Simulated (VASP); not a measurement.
Here is a VASP 6.6.1 calculation.

INCAR

```
SYSTEM = Re
ALGO = Normal
EDIFF = 1E-6
ENCUT = 600
GGA = PS
GGA_COMPAT = .FALSE.
ISIF = 2
ISMEAR = 0
IVDW = 13
LASPH = .TRUE.
LCHARG = .FALSE.
LREAL = .FALSE.
LWAVE = .FALSE.
NBANDS = 14
NELM = 120
PREC = Accurate
SIGMA = 0.1
```

KPOINTS

```
k-points
0
G
  18 18 10
  0 0 0
```

File POSCAR:

```
Re
1.0
    2.7408043537      0.0000000000      0.0000000000
   -1.3704021768      2.3736061971      0.0000000000
    0.0000000000      0.0000000000      4.4278531730
Re
2
Direct
    0.3333333333      0.6666666667      0.2500000000
    0.6666666667      0.3333333333      0.7500000000
```

Potentials or basis: VASP PAW PBE potentials, release 64 (Re).

Run with:

```bash
$ cat potpaw_PBE.64/Re/POTCAR > POTCAR
$ mpirun -np 1 vasp_std > vasp.out
```

Question: Predict the pressure.

Answer: 0.2 GPa.

Question: Estimate the dispersion energy per atom.

Answer: -0.420 eV.

Question: What does it give for the band gap on the k mesh?

Answer: Zero (bands 7 and 8 overlap by 3.30 eV).

Stress tensor (GPa, compression positive):
```
0.21 0.00 0.00
0.00 0.21 0.00
0.00 0.00 0.10
```

Caveat: the PAW data sets were made with another functional, which shifts forces and pressure a little; spin-orbit coupling is left out, which moves the levels of the heavy elements.

The PBEsol+D4 single point behind this (2 atoms in its input) took 86 s on one MPI rank of Intel Xeon (Emerald Rapids). The host was shared with other jobs.
